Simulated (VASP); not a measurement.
# Li2O: single point with PBEsol

Crystal: Li2O.

```
Li O
1.0
     0.00000    4.61000    4.61000
     4.61000    0.00000    4.61000
     4.61000    4.61000    0.00000
Li O
16 8
Direct
  0.09830 0.12793 0.16723
  0.30739 0.38023 0.35775
  0.11120 0.12695 0.66196
  0.28924 0.61707 0.71859
  0.11061 0.60265 0.15941
  0.41010 0.86765 0.33533
  0.00649 0.64941 0.65601
  0.29778 0.90806 0.90044
  0.60274 0.20671 0.91563
  0.82859 0.39217 0.36607
  0.47183 0.19645 0.65153
  0.81795 0.38834 0.90120
  0.59809 0.61642 0.12727
  0.82843 0.97366 0.31749
  0.65170 0.70569 0.61010
  0.86471 0.86145 0.87781
  0.94013 0.05547 0.98174
  0.97251 0.97960 0.54188
  0.97030 0.48204 0.99217
  0.93581 0.49490 0.51876
  0.47149 0.95283 0.00493
  0.49027 0.01422 0.47138
  0.50179 0.53676 0.95086
  0.41385 0.53587 0.45960
```

```json
{"Program": "VASP 6.6.1", "Task": "single point", "Functional": "PBEsol", "Potentials or basis": "VASP PAW PBE potentials, release 64 (Li_sv, O)", "Cutoff": "520 eV", "k mesh": "2 × 2 × 2", "Occupations": "fermi-dirac, width 0.002 eV", "Spin": "no spin polarisation"}
```

| Item | Value |
| --- | --- |
| Largest force | 3.179 eV/Å |
| Band gap on the k mesh | 4.42 eV, direct |

Forces in eV/Å, atoms in the order of the input:
```
Li  -0.605  0.139  0.974
Li  -0.535  1.272  0.881
Li  -0.979 -2.011  0.026
Li   0.939  1.207 -0.224
Li  -0.077 -1.289  0.102
Li   0.651 -0.246  0.180
Li  -1.564 -0.498  0.351
Li  -0.887  1.084 -0.275
Li   0.938  0.499 -0.028
Li   0.609  0.543 -0.595
Li  -0.629  0.652  0.142
Li  -0.943  0.486  0.068
Li  -0.322 -0.848 -0.277
Li   0.456 -0.275 -0.650
Li   0.649 -0.014 -1.194
Li   0.827 -0.095 -0.663
O   -1.133  1.534 -0.971
O   -0.190 -1.018  1.058
O    1.591  0.975  1.010
O   -1.694  0.457  1.341
O    1.101 -0.756  1.874
O    1.768 -0.893 -0.700
O    0.896 -2.058 -2.251
O   -0.867  1.154 -0.179
```

Levels at points of the mesh, in eV from the valence-band top:
| k point | band 44 | band 45 | band 46 | band 47 | band 48 | band 49 | band 50 | band 51 | band 52 | band 53 |
| --- | --- | --- | --- | --- | --- | --- | --- | --- | --- | --- |
| (0.00, 0.00, 0.00) | -0.50 | -0.37 | -0.21 | -0.19 | 0.00 | 4.42 | 4.50 | 4.71 | 4.99 | 6.69 |
| (0.50, 0.00, 0.00) | -0.70 | -0.62 | -0.36 | -0.22 | -0.21 | 5.49 | 5.56 | 5.79 | 5.99 | 6.08 |
| (0.00, 0.50, 0.00) | -0.69 | -0.59 | -0.36 | -0.22 | -0.09 | 5.40 | 5.53 | 5.75 | 6.22 | 6.29 |
| (0.00, 0.00, 0.50) | -0.68 | -0.56 | -0.35 | -0.22 | -0.07 | 5.35 | 5.51 | 5.55 | 6.11 | 6.30 |
| (0.50, 0.50, 0.50) | -0.82 | -0.60 | -0.48 | -0.19 | -0.01 | 5.49 | 5.64 | 5.85 | 5.96 | 6.11 |
| (0.50, 0.50, 0.00) | -0.83 | -0.63 | -0.56 | -0.24 | -0.12 | 5.37 | 5.53 | 5.99 | 6.41 | 6.67 |
| (0.00, 0.50, 0.50) | -0.76 | -0.65 | -0.49 | -0.34 | -0.14 | 5.08 | 5.42 | 6.02 | 6.26 | 6.45 |
| (0.50, 0.00, 0.50) | -0.75 | -0.63 | -0.53 | -0.35 | -0.25 | 5.35 | 5.56 | 6.17 | 6.40 | 6.48 |

Run time: 3.5 min on 1 thread of Intel(R) Xeon(R) Platinum 8488C (Sapphire Rapids), with other jobs on the host, peak memory 0.33 GiB.

Caveat: the k points lie up to 0.59 Å⁻¹ apart; the PAW data sets were made with another functional, which shifts forces and pressure a little. Expect the measured gap to be larger: semilocal functionals such as PBEsol lack the derivative discontinuity.
